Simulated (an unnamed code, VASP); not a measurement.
# Two plane-wave programs on MnNiB3

```
Mn Ni B
1.0
     3.82448    0.00000    0.00000
    -1.91224    3.31209    0.00000
     0.00000    0.00000    4.81953
Mn Ni B
1 1 3
Direct
  0.00000 0.00000 0.00000
  0.00000 0.00000 0.50000
  0.50000 0.00000 0.50000
  0.00000 0.50000 0.50000
  0.50000 0.50000 0.50000
```

Alike in both runs: functional PBE; k mesh 12 × 12 × 8; occupations gaussian, width 0.1 eV; collinear spin.

The unnamed code relaxed the structure, and its values are those at the end. VASP's run is a single point on that final structure, the one shown.

|  | VASP | unnamed code |
| --- | --- | --- |
| version | VASP 6.6.1 | unnamed code |
| potentials or method | VASP PAW PBE potentials, release 64 (Mn_pv, Ni, B) | scalar-relativistic, plane waves, PAW |
| plane-wave cutoff (eV) | 520 | 420 |
| valence electrons in the cell | 32 | 42 |

|  | VASP | unnamed code | unnamed code less VASP |
| --- | --- | --- | --- |
| gap on the k mesh at the Fermi level (eV) | none | none | - |
| pressure (GPa) | -0.1 | 0.0 | +0.12 |
| net moment per atom (μB) | 0.84 | 0.84 | 0.000 |
| size of the moment on the site where the two differ most (μB) | 4.09 | 3.92 | -0.166 |

Site moments also hang on the region over which each program counts them. A gap of «none» marks a metal or a gap that the smearing closes. VASP's potentials hold 32 valence electrons a cell and the unnamed code's 42, so a difference there can come from the potentials and not from the codes.

Time and hardware:

- unnamed code: 252 s of wall time on 1 thread of an Intel Xeon at 2.5 GHz (Skylake/Cascade Lake), started by `dft run input.yaml --threads 1 --pin off --max-ram 2560MiB --backend cpu --events-out ev --progress --plain --runs-dir out`.

Each run was timed once on a shared host, so it is rough. The unnamed code's time covers its whole relaxation, of 4 steps. The unnamed code was a development build.
